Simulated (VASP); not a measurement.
# Ta3HN3 in VASP: a series of runs

Runs on Ta3HN3. Level: PBE. Tasks: single point.

Everything below comes from runs of VASP 6.6.1. Logs are shortened: lines on timing, memory, paths and dates and some standing lists are left out, and cuts for length are marked.

### Step 1. The cell of the first run

The cell holds a slab with vacuum, 7 atoms: a = 3.123 Å, b = 3.123 Å, c = 21.591 Å, α = 90.00°, β = 90.00°, γ = 90.00°.

### Step 2. Single point, PBE, collinear spin

Contents of INCAR:

```
SYSTEM = Ta3HN3
  PREC = Accurate
  ENCUT = 640
  EDIFF = 1E-6
  ISMEAR = 0
  SIGMA = 0.1
  LREAL = .False.
  LASPH = .True.
  NELM = 300
  ALGO = Normal
  ISIF = 2
  LWAVE = .False.
  LCHARG = .True.
  ISPIN = 2
  MAGMOM = 0 0 0 0 0 0 1
  LORBIT = 11
  LMAXMIX = 4
  LDIPOL = .True.
  IDIPOL = 3
  DIPOL = 0.5 0.5 0.326
  GGA = PE
  LVHAR = .True.
  LVACPOTAV = .True.
  NBANDS = 38
  GGA_COMPAT = .False.
  NELMDL = -8
  AMIX = 0.1
  BMIX = 1E-4
  AMIX_MAG = 0.4
  BMIX_MAG = 1E-4
  KPAR = 4
```

Contents of KPOINTS:

```
Automatic mesh
0
Gamma
  9 9 1
  0 0 0
```

Contents of POSCAR:

```
Ta3HN3
1.0
    3.1228193035      0.0000000000      0.0000000000
    0.0000000000      3.1228193035      0.0000000000
    0.0000000000      0.0000000000     21.5908392430
Ta N H
3 3 1
Direct
    0.0000000000      0.0000000000      0.1852637572
    0.5000000000      0.5000000000      0.2890369107
    0.0000000000      0.0000000000      0.3832407719
    0.5000000000      0.5000000000      0.1852637572
    0.0000000000      0.0000000000      0.2843927699
    0.5000000000      0.5000000000      0.3978927890
    0.8750000000      0.8750000000      0.5576827796
```

Potentials or basis: VASP PAW PBE potentials, release 64 (Ta_pv, N, H).

The run is started by

```bash
cat potpaw_PBE.64/Ta_pv/POTCAR potpaw_PBE.64/N/POTCAR potpaw_PBE.64/H/POTCAR > POTCAR
mpirun -np 4 vasp_std > vasp.out
```

OUTCAR:

```text
SYSTEM = Ta3HN3
   PREC = Accurate
   ENCUT = 640
   EDIFF = 1E-6
   ISMEAR = 0
   LREAL = .False.
   LASPH = .True.
   NELM = 300
   ISIF = 2
   ISPIN = 2
   LORBIT = 11
   GGA = PE
   NELMDL = -8
   AMIX = 0.1
   AMIX_MAG = 0.4

 ion  position               nearest neighbor table
   1  0.000  0.000  0.185-   5 2.14   4 2.21   4 2.21   4 2.21   4 2.21   2 3.15   2 3.15   2 3.15
                             2 3.15
   2  0.500  0.500  0.289-   5 2.21   5 2.21   5 2.21   5 2.21   4 2.24   6 2.35   3 3.00   3 3.00
                             3 3.00   3 3.00   1 3.15   1 3.15   1 3.15   1 3.15
   3  0.000  0.000  0.383-   5 2.13   6 2.23   6 2.23   6 2.23   6 2.23   2 3.00   2 3.00   2 3.00
                             2 3.00
   4  0.500  0.500  0.185-   1 2.21   1 2.21   1 2.21   1 2.21   2 2.24
   5  0.000  0.000  0.284-   3 2.13   1 2.14   2 2.21   2 2.21   2 2.21   2 2.21
   6  0.500  0.500  0.398-   3 2.23   3 2.23   3 2.23   3 2.23   2 2.35
   7  0.875  0.875  0.558-

  LATTYP: Found a simple tetragonal cell.
 ALAT       =     3.1228193035
 C/A-ratio  =     6.9138932306

  Lattice vectors:

 A1 = (   3.1228193035,   0.0000000000,   0.0000000000)
 A2 = (   0.0000000000,   3.1228193035,   0.0000000000)
 A3 = (   0.0000000000,   0.0000000000,  21.5908392430)

Analysis of symmetry for initial positions (statically):
=====================================================================
 Subroutine PRICEL returns:
 Original cell was already a primitive cell.

 Routine SETGRP: Setting up the symmetry group for a
 simple tetragonal supercell.

 Subroutine GETGRP returns: Found  2 space group operations
 (whereof  2 operations were pure point group operations)
 out of a pool of 16 trial point group operations.

The static configuration has the point symmetry C_1h.

Analysis of symmetry for dynamics (positions and initial velocities):
=====================================================================
 Subroutine PRICEL returns:
 Original cell was already a primitive cell.

 Routine SETGRP: Setting up the symmetry group for a
 simple tetragonal supercell.

 Subroutine GETGRP returns: Found  2 space group operations
 (whereof  2 operations were pure point group operations)
 out of a pool of 16 trial point group operations.

The dynamic configuration has the point symmetry C_1h.

Analysis of structural, dynamic, and magnetic symmetry:
=====================================================================
 Subroutine PRICEL returns:
 Original cell was already a primitive cell.

 Routine SETGRP: Setting up the symmetry group for a
 simple tetragonal supercell.

 Subroutine GETGRP returns: Found  2 space group operations
 (whereof  2 operations were pure point group operations)
 out of a pool of 16 trial point group operations.

The overall configuration has the point symmetry C_1h.

 Subroutine INISYM returns: Found  2 space group operations
 (whereof  2 operations are pure point group operations),
 and found     1 'primitive' translations

----------------------------------------------------------------------------------------

                                     Primitive cell

  volume of cell :     210.5539

  direct lattice vectors                    reciprocal lattice vectors
     3.122819304  0.000000000  0.000000000     0.320223459  0.000000000  0.000000000
     0.000000000  3.122819304  0.000000000     0.000000000  0.320223459  0.000000000
     0.000000000  0.000000000 21.590839243     0.000000000  0.000000000  0.046315939

  length of vectors
     3.122819304  3.122819304 21.590839243     0.320223459  0.320223459  0.046315939

  position of ions in fractional coordinates (direct lattice)
     0.000000000  0.000000000  0.185263757
     0.500000000  0.500000000  0.289036911
     0.000000000  0.000000000  0.383240772
     0.500000000  0.500000000  0.185263757
     0.000000000  0.000000000  0.284392770
     0.500000000  0.500000000  0.397892789
     0.875000000  0.875000000  0.557682780

  ion indices of the primitive-cell ions
   primitive index   ion index
                 1           1
                 2           2
                 3           3
                 4           4
[... 61 lines left out ...]
   ions per type =               3   3   1
   NGX,Y,Z   is equivalent  to a cutoff of  14.91, 14.91, 13.86 a.u.
   NGXF,Y,Z  is equivalent  to a cutoff of  29.81, 29.81, 27.72 a.u.
 SYSTEM =  Ta3HN3
   PREC   = accura    normal or accurate (medium, high low for compatibility)
   ISTART =      0    job   : 0-new  1-cont  2-samecut
   ICHARG =      2    charge: 1-file 2-atom 10-const
   ISPIN  =      2    spin polarized calculation?
   LNONCOLLINEAR =      F non collinear calculations
   LSORBIT =      F    spin-orbit coupling
   LASPH  =      T    aspherical Exc in radial PAW
   ENCUT  =  640.0 eV  47.04 Ry    6.86 a.u.   6.44  6.44 44.54*2*pi/ulx,y,z
   NELM   =    300;   NELMIN=  2; NELMDL= -8     # of ELM steps
   EDIFF  = 0.1E-05   stopping-criterion for ELM
   LREAL  =      F    real-space projection
   EDIFFG = 0.1E-04   stopping-criterion for IOM
   NSW    =      0    number of steps for IOM
   IBRION =     -1    ionic relax: 0-MD 1-quasi-New 2-CG
   NFREE  =      0    steps in history (QN), initial steepest desc. (CG)
   ISIF   =      2    stress and relaxation
   ISYM   =      2    0-nonsym 1-usesym 2-fastsym
   POTIM  = 0.5000    time-step for ionic-motion
   TEBEG  =    0.0;   TEEND  =   0.0 temperature during run
   PSTRESS=    0.0 pullay stress
   NELECT =      49.0000    total number of electrons
   NUPDOWN=      -1.0000    fix difference up-down
   EMIN   =  10.00;   EMAX   =-10.00  energy-range for DOS
   EFERMI =   0.00;   METHOD = LEGACY
   ISMEAR =     0;   SIGMA  =   0.10  broadening in eV -4-tet -1-fermi 0-gaus
   EFERMI_NEDOS =   21; number of points for ismear=-14 and -15
   IALGO  =     38    algorithm
   IMIX   =      4    mixing-type and parameters
     AMIX     =   0.10;   BMIX     =  0.00
     AMIX_MAG =   0.40;   BMIX_MAG =  0.00
  volume/ion in A,a.u.               =      30.08       202.98
  Fermi-wavevector in a.u.,A,eV,Ry     =   1.006976  1.902909 13.796316  1.014001
  Thomas-Fermi vector in A             =   2.139752
   LORBIT       =     11    0 simple, 1 ext, 2 COOP (PROOUT), +10 PAW based schemes
   GGA     = PE    functional components
   LHFCALC =     F    Hartree Fock is set to
   AEXX    =    0.0000 exact exchange contribution
   IVDW    =     0    specifies the selected vdW correction
   LEPSILON=     F    determine dielectric tensor
   LRPA    =     F    only Hartree local field effects (RPA)
 spin polarized calculation
 Gauss-broadening in eV      SIGMA  =   0.10
  energy-cutoff  :      640.00
  volume of cell :      210.55
 maximum number of plane-waves:      7801
 NGX is ok and might be reduce to    28

 dipolmoment           0.000000      0.000000     -0.000690 electrons x Angstroem

 number of electron      48.9999998 magnetization       0.9887531

 dipolmoment           0.000000      0.000000      0.043089 electrons x Angstroem

 Free energy of the ion-electron system (eV)
  ---------------------------------------------------
  ext. energy  EPLUGINS =         0.00000000
  ---------------------------------------------------
  free energy    TOTEN  =       -64.94359638 eV

  energy without entropy =      -64.92510354  energy(sigma->0) =      -64.93434996

 E-fermi :   0.0927     XC(G=0):  -5.5024

 val. band max:        0.0738961815   @ k =   0.3333   0.0000   0.0000
 cond. band min:       0.1423672152   @ k =  -0.2222   0.2222   0.0000
 fundamental gap:      0.0684710338
 Fermi energy:         0.0927219573

 spin component 1

 k-point     1 :       0.0000    0.0000    0.0000
  band No.  band energies     occupation
      1     -36.2341      1.00000
      2     -36.0469      1.00000
      3     -35.8736      1.00000
      4     -35.8736      1.00000
      5     -35.6934      1.00000
      6     -35.6934      1.00000
[... 925 lines left out ...]
     35       4.3505      0.00000
     36       4.5137      0.00000

 [... further k-points ...]

 spin component 2

 k-point     1 :       0.0000    0.0000    0.0000
  band No.  band energies     occupation
      1     -36.2052      1.00000
      2     -36.0568      1.00000
      3     -35.8617      1.00000
      4     -35.8617      1.00000
      5     -35.6970      1.00000
      6     -35.6970      1.00000
[... 925 lines left out ...]
     35       4.3743      0.00000
     36       4.5220      0.00000

 [... further k-points ...]

 [bands above 36 left out]

------------------------ aborting loop because EDIFF is reached ----------------------------------------

  FORCE on cell =-STRESS in cart. coord.  units (eV):
  Direction    XX          YY          ZZ          XY          YZ          ZX
  --------------------------------------------------------------------------------------
  -------------------------------------------------------------------------------------
  Total       -8.3711420     -8.3711420     -0.5507723     -0.0013113      0.0363452      0.0363452
  in kB      -63.6989183    -63.6989183     -4.1910173     -0.0099782      0.2765631      0.2765634
  external PRESSURE =     -43.8629513 kB  Pullay stress =       0.0000000 kB

 VOLUME and BASIS-vectors are now :
 -----------------------------------------------------------------------------
  energy-cutoff  :      640.00
  volume of cell :      210.55
      direct lattice vectors                 reciprocal lattice vectors
     3.122819304  0.000000000  0.000000000     0.320223459  0.000000000  0.000000000
     0.000000000  3.122819304  0.000000000     0.000000000  0.320223459  0.000000000
     0.000000000  0.000000000 21.590839243     0.000000000  0.000000000  0.046315939

 POSITION                                       TOTAL-FORCE (eV/Angst)
 -----------------------------------------------------------------------------------
      0.00000      0.00000      4.00000         0.000970      0.000970      1.108140
      1.56141      1.56141      6.24055        -0.000300     -0.000300      0.064700
      0.00000      0.00000      8.27449        -0.007808     -0.007808      0.291110
      1.56141      1.56141      4.00000        -0.000472     -0.000472     -1.116379
      0.00000      0.00000      6.14028         0.000369      0.000369     -0.078776
      1.56141      1.56141      8.59084        -0.003277     -0.003277     -0.146969
      2.73247      2.73247     12.04084         0.010518      0.010518     -0.121827
 -----------------------------------------------------------------------------------
    total drift:                                0.000030      0.000030     -0.001137

  FREE ENERGIE OF THE ION-ELECTRON SYSTEM (eV)
  ---------------------------------------------------
  free  energy   TOTEN  =       -64.9435963796 eV

  energy  without entropy=      -64.9251035448  energy(sigma->0) =      -64.93434996

 vacuum level on the upper side and lower side of the slab         4.707         3.907

 total charge

# of ion       s       p       d       tot
------------------------------------------
    1        0.283   6.180   2.304   8.767
    2        0.263   6.208   2.487   8.958
    3        0.273   6.188   2.343   8.804
    4        1.235   2.442   0.000   3.677
    5        1.227   2.514   0.000   3.741
    6        1.237   2.398   0.000   3.635
    7        0.382   0.000   0.000   0.382
--------------------------------------------------
tot          4.899  25.930   7.134  37.963

 magnetization (x)

# of ion       s       p       d       tot
------------------------------------------
    1        0.004   0.002   0.026   0.031
    2       -0.000  -0.000   0.008   0.008
    3       -0.002  -0.001  -0.012  -0.015
    4        0.000  -0.000   0.000   0.000
    5        0.000   0.001   0.000   0.001
    6       -0.000   0.007   0.000   0.007
    7        0.363   0.000   0.000   0.363
--------------------------------------------------
tot          0.365   0.009   0.021   0.395
```

It took 8.6 min on 4 MPI ranks of Intel Xeon Platinum 8375C at 2.90GHz (Ice Lake), shared host; peak memory 0.77 GiB.

What came out:

* Free energy: -64.9436 eV
* Largest force: 1.116 eV/Å
* Band gap on the k mesh: zero (filled and empty bands overlap)
* Net moment: 0.99 μB per cell
* Site moments: Ta +0.03, +0.01, -0.01; N +0.00, +0.01 (each value once); H +0.36 μB
* Valence electrons inside the program's atomic spheres: Ta 8.77, 8.96, 8.80; N 3.68, 3.74, 3.63; H 0.38

Forces in eV/Å, atoms in the order of the input:
```
Ta   0.001  0.001  1.108
Ta   0.000  0.000  0.065
Ta  -0.008 -0.008  0.291
N    0.000  0.000 -1.116
N    0.000  0.000 -0.079
N   -0.003 -0.003 -0.147
H    0.011  0.011 -0.122
```

Levels at points of the mesh, in eV from the Fermi level:
Spin up:
```csv
k point,band 22,band 23,band 24,band 25,band 26,band 27,band 28,band 29
"(0.00, 0.00, 0.00)",-3.51,-3.16,-3.16,-2.12,-0.93,-0.93,-0.63,0.49
```
Spin down:
| k point | band 20 | band 21 | band 22 | band 23 | band 24 | band 25 | band 26 | band 27 | band 28 | band 29 |
| --- | --- | --- | --- | --- | --- | --- | --- | --- | --- | --- |
| (0.00, 0.00, 0.00) | -3.59 | -3.51 | -3.16 | -3.16 | -2.11 | -0.93 | -0.93 | -0.75 | 0.08 | 0.50 |

Caveat: spin-orbit coupling is left out, which moves the levels of the heavy elements.

### Step 3. Single point, PBE, collinear spin

Contents of INCAR:

```
ALGO = Normal
DIPOL = 0.5 0.5 0.316
EDIFF = 1E-6
ENCUT = 520
GGA = PE
IDIPOL = 3
ISIF = 2
ISMEAR = 0
ISPIN = 2
LASPH = T
LCHARG = T
LDIPOL = T
LELF = T
LMAXMIX = 4
LORBIT = 11
LREAL = F
LVACPOTAV = T
LVHAR = T
LWAVE = F
MAGMOM = 0 0 0 0 0 0 1
NBANDS = 38
NELM = 150
PREC = Accurate
SIGMA = 0.1
```

Contents of KPOINTS:

```
k-points
0
Gamma
  9 9 1
```

Edit POSCAR of step 2 so:

```diff
@@ -14,2 +14,2 @@
     0.5000000000      0.5000000000      0.3978927890
-    0.8750000000      0.8750000000      0.5576827796
+    0.7500000000      0.7500000000      0.4835772767
```

Potentials or basis: VASP PAW PBE potentials, release 64 (Ta_pv, N, H).

The run is started by

```bash
cat potpaw_PBE.64/Ta_pv/POTCAR potpaw_PBE.64/N/POTCAR potpaw_PBE.64/H/POTCAR > POTCAR
mpirun -np 1 vasp_std > vasp.out
```

It took 17 min on 1 thread of AMD EPYC 7R13, shared host; peak memory 0.56 GiB.

Results (log left out):

| Item | Value |
| --- | --- |
| Free energy | -65.7655 eV |
| Largest force | 3.552 eV/Å |
| Net moment | 0.00 μB per cell |
| Valence electrons inside the program's atomic spheres | Ta 8.78, 8.96, 8.76; N 3.69, 3.76, 3.64; H 0.40 |

Forces on the atoms (eV/Å):
```
Ta  -0.003 -0.003  1.727
Ta  -0.118 -0.118 -0.234
Ta  -0.406 -0.406  3.505
N    0.022  0.022 -1.443
N    0.107  0.107 -0.837
N   -0.390 -0.390 -1.493
H    0.788  0.788 -1.225
```

Levels at points of the mesh, in eV from the Fermi level:
Spin up:
| k point | band 20 | band 21 | band 22 | band 23 | band 24 | band 25 | band 26 | band 27 | band 28 | band 29 |
| --- | --- | --- | --- | --- | --- | --- | --- | --- | --- | --- |
| (0.00, 0.00, 0.00) | -3.59 | -3.45 | -3.06 | -3.00 | -2.05 | -1.48 | -0.87 | -0.85 | 0.02 | 0.51 |
Spin down:
| k point | band 20 | band 21 | band 22 | band 23 | band 24 | band 25 | band 26 | band 27 | band 28 | band 29 |
| --- | --- | --- | --- | --- | --- | --- | --- | --- | --- | --- |
| (0.00, 0.00, 0.00) | -3.59 | -3.45 | -3.06 | -3.00 | -2.05 | -1.48 | -0.87 | -0.85 | 0.02 | 0.51 |

Caveat: spin-orbit coupling is left out, which moves the levels of the heavy elements.

The gap in the log of VASP goes by the Fermi energy; the results here count the filled bands.